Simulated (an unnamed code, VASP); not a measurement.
## Two plane-wave programs on Mg2ZnO3

```
Mg Zn O
1.0
    -1.63721    1.63721    6.85765
     1.63721   -1.63721    6.85765
     1.63721    1.63721   -6.85765
Mg Zn O
2 1 3
Direct
  0.66630 0.66630 0.00000
  0.33370 0.33370 0.00000
  0.00000 0.00000 0.00000
  0.58452 0.08452 0.50000
  0.25000 0.75000 0.50000
  0.91548 0.41548 0.50000
```

Alike in both runs: task single point; functional PBE; k mesh 8 × 8 × 8; occupations gaussian, width 0.1 eV; no spin polarisation.

|  | VASP | unnamed code |
| --- | --- | --- |
| version | VASP 6.6.1 | unnamed code |
| potentials or method | VASP PAW PBE potentials, release 64 (Mg, Zn, O), cutoff 520 eV | scalar-relativistic, plane waves, PAW |
| valence electrons in the cell | 34 | 50 |

The unnamed code gave:

| Item | Value |
| --- | --- |
| gap on the k mesh at the Fermi level (eV) | 2.24 |
| least direct gap on the mesh (eV) | 2.24 |
| pressure (GPa) | 0.0 |
| rms of the force components (eV/Å) | 0.001 |

Problem. Estimate VASP's values.

Solution. gap on the k mesh at the Fermi level (eV): 2.23; least direct gap on the mesh (eV): 2.23; pressure (GPa): 0.0; rms of the force components (eV/Å): 0.024.

Atom by atom the forces differ by 0.025 eV/Å (rms over components). The functional is the same, so the differences come from potentials, cutoffs and numerics. VASP's potentials hold 34 valence electrons a cell and the unnamed code's 50, so a difference there can come from the potentials and not from the codes.

Cost of the runs:

- unnamed code: 2.1 s of wall time on 4 threads of an Intel Xeon Platinum 8488C (Sapphire Rapids), started by `dft run input.yaml --threads 4 --pin off --max-ram 8192MiB --backend cpu --events-out ev --progress --plain --runs-dir out`.

Each time is that of a single run on a host shared with other jobs, which can slow it. A run may also have computed things that aren't shown. The unnamed code was a development build.
